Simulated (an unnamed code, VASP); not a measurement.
# MgCd3O4: VASP beside the unnamed code

```xyz
8
Lattice="4.6800 0.0000 0.0000 0.0000 4.6800 0.0000 0.0000 0.0000 4.6800" Properties=species:S:1:pos:R:3 pbc="T T T"
Mg    2.3400    2.3400    2.3400
Cd    2.3400    0.0000    0.0000
Cd    0.0000    0.0000    2.3400
Cd    0.0000    2.3400    0.0000
O     0.0000    2.3400    2.3400
O     2.3400    2.3400    0.0000
O     0.0000    0.0000    0.0000
O     2.3400    0.0000    2.3400
```

Alike in both runs: functional PBE; k mesh 8 × 8 × 8; occupations gaussian, width 0.1 eV; no spin polarisation.

The unnamed code relaxed the structure, and its values are those at the end. VASP's run is a single point on that final structure, the one shown.

|  | VASP | unnamed code |
| --- | --- | --- |
| version | VASP 6.6.1 | unnamed code |
| potentials or method | VASP PAW PBE potentials, release 64 (Mg_sv, Cd_sv_GW, O) | scalar-relativistic, plane waves, PAW |
| plane-wave cutoff (eV) | 840 | 420 |
| valence electrons in the cell | 94 | 94 |

```tsv
	VASP	unnamed code	unnamed code less VASP
gap on the k mesh at the Fermi level (eV)	none	none	-
pressure (GPa)	-0.2	0.0	+0.20
```

A gap of «none» marks a metal or a gap that the smearing closes.

Run times:

|  | VASP | unnamed code |
| --- | --- | --- |
| wall time | not given | 28 s |
| run on | 1 core | 1 thread |
| processor | Intel Xeon 6975P-C (Granite Rapids) | AMD EPYC 7R43 (Zen 3) |
| launch command | `mpirun -np 1 vasp_std > vasp.out` | `dft run input.yaml --threads 1 --pin off --max-ram 2560MiB --backend cpu --events-out ev --progress --plain --runs-dir out` |

Each run was timed once on a shared host, so it is rough. The unnamed code's time covers its whole relaxation, of 3 steps. The unnamed code was a development build. These times show the scale of the cost.
